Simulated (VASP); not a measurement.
# Ca: single point with RPBE

Ca:

```
CELL_PARAMETERS angstrom
0.00000 4.55947 4.55947
4.55947 0.00000 4.55947
4.55947 4.55947 0.00000
ATOMIC_POSITIONS crystal
Ca 0.12500 0.12500 0.12500
Ca 0.87500 0.87500 0.87500
```

This isn't the form of Ca at room conditions, which is fcc.

```json
{
  "Program": "VASP 6.6.1",
  "Task": "single point",
  "Functional": "RPBE",
  "Potentials or basis": "VASP PAW PBE potentials, release 64 (Ca_sv)",
  "Cutoff": "500 eV",
  "k mesh": "7 × 7 × 7",
  "Occupations": "fermi-dirac, width 0.1 eV",
  "Spin": "no spin polarisation",
  "Dipole correction": "no",
  "Further INCAR settings": "ALGO = Normal; EDIFF = 1e-06; NBANDS = 17"
}
```

The pressure is -0.3 GPa. The band gap on the k mesh is zero (bands 10 and 11 overlap by 0.61 eV).

Levels at points of the mesh, in eV from the Fermi level:
| k point | band 8 | band 9 | band 10 | band 11 | band 12 | band 13 |
| --- | --- | --- | --- | --- | --- | --- |
| (0.00, 0.00, 0.00) | -24.39 | -2.76 | 0.57 | 0.57 | 0.57 | 0.87 |

Run time: 64 s on 1 thread of Intel(R) Xeon(R) Processor (Emerald Rapids), on a shared host, peak memory 0.32 GiB.

Caveat: the PAW data sets were made with another functional, which shifts forces and pressure a little.
